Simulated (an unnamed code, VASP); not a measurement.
**K in VASP and in the unnamed code**

```
CELL_PARAMETERS angstrom
9.44876 5.45524 1.55902
-9.44876 5.45524 1.55902
0.00000 -10.91049 1.55902
ATOMIC_POSITIONS crystal
K 0.42087 0.27044 0.00551
K 0.00551 0.42087 0.27044
K 0.27044 0.00551 0.42087
K 0.57913 0.72956 0.99449
K 0.99449 0.57913 0.72956
K 0.72956 0.99449 0.57913
```

Alike in both runs: functional PBE; k mesh 9 × 9 × 9; occupations gaussian, width 0.1 eV; no spin polarisation.

The unnamed code relaxed the structure, and its values are those at the end. VASP's run is a single point on that final structure, the one shown.

|  | VASP | unnamed code |
| --- | --- | --- |
| version | VASP 6.6.1 | unnamed code |
| potentials or method | VASP PAW PBE potentials, release 64 (K_sv), cutoff 520 eV | scalar-relativistic, plane waves, PAW |
| valence electrons in the cell | 54 | 54 |

|  | VASP | unnamed code | unnamed code less VASP |
| --- | --- | --- | --- |
| gap on the k mesh at the Fermi level (eV) | none | none | - |
| pressure (GPa) | 0.0 | 0.0 | +0.01 |

A gap of «none» marks a metal or a gap that the smearing closes. The functional is the same, so the differences come from potentials, cutoffs and numerics.
